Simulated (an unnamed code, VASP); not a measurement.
## Two plane-wave programs on Ti3Al

```
Ti Al
1.0
     5.61587    0.00000    0.00000
    -2.80794    4.86349    0.00000
     0.00000    0.00000    4.56633
Ti Al
6 2
Direct
  0.83025 0.66050 0.25000
  0.16975 0.83025 0.75000
  0.33950 0.16975 0.25000
  0.16975 0.33950 0.75000
  0.83025 0.16975 0.25000
  0.66050 0.83025 0.75000
  0.33333 0.66667 0.25000
  0.66667 0.33333 0.75000
```

Alike in both runs: functional LDA; k mesh 9 × 9 × 8; occupations gaussian, width 0.1 eV; no spin polarisation.

The unnamed code relaxed the structure, and its values are those at the end. VASP's run is a single point on that final structure, the one shown.

|  | VASP | unnamed code |
| --- | --- | --- |
| version | VASP 6.6.1 | unnamed code |
| potentials or method | VASP PAW LDA potentials, release 64 (Ti_sv, Al) | scalar-relativistic, plane waves, PAW |
| plane-wave cutoff (eV) | 500 | 420 |
| valence electrons in the cell | 78 | 78 |

```csv
,VASP,unnamed code,unnamed code less VASP
gap on the k mesh at the Fermi level (eV),none,none,-
pressure (GPa),0.0,0.0,-0.05
rms of the force components (eV/Å),0.004,0.001,-0.0038
```

The unnamed code warns that its potentials were made for another functional, while VASP's fit it. LDA's correlation is that of Perdew and Zunger in VASP and of Perdew and Wang (1992) in the unnamed code. A gap of «none» marks a metal or a gap that the smearing closes.

Run times:

|  | unnamed code | VASP |
| --- | --- | --- |
| wall time | 20 s | not given |
| run on | 8 threads | 1 core |
| processor | Intel Xeon Platinum 8488C (Sapphire Rapids) | virtual AMD Turin |
| launch command | `dft run input.yaml --threads 8 --pin off --max-ram 24576MiB --backend cpu --events-out ev --progress --plain --runs-dir out` | `mpirun -np 1 vasp_std > vasp.out` |

Each time is that of a single run on a shared host, so it is rough. The unnamed code's time covers its whole relaxation, of 6 steps. The unnamed code was a development build. These times show the scale of the cost.
